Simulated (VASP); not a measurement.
Here is a VASP 6.6.1 calculation.

File INCAR:

```
SYSTEM = Al
ALGO = Normal
EDIFF = 1E-6
ENCUT = 500
GGA = PE
GGA_COMPAT = .FALSE.
ISIF = 2
ISMEAR = 0
LASPH = .TRUE.
LCHARG = .FALSE.
LREAL = .FALSE.
LWAVE = .FALSE.
NBANDS = 8
NELM = 120
PREC = Accurate
SIGMA = 0.05
```

KPOINTS

```
k-points
0
G
  16 16 16
  0 0 0
```

File POSCAR:

```
Al
1.0
    0.0000000000      2.0248050000      2.0248050000
    2.0248050000      0.0000000000      2.0248050000
    2.0248050000      2.0248050000      0.0000000000
Al
1
Direct
    0.0000000000      0.0000000000      0.0000000000
```

Potentials or basis: VASP PAW PBE potentials, release 64 (Al).

Run with:

```bash
$ cat potpaw_PBE.64/Al/POTCAR > POTCAR
$ mpirun -np 1 vasp_std > vasp.out
```

(1) What does it give for the band gap on the k mesh?

(2) Predict the pressure.

Answers

(1) zero (an odd number of electrons rules out a gap without spin polarisation).

(2) -0.6 GPa.

Run time: the PBE single point behind this took 11 s of wall time on one MPI rank of Intel Xeon 8481C. The host was shared, so the time is rough.
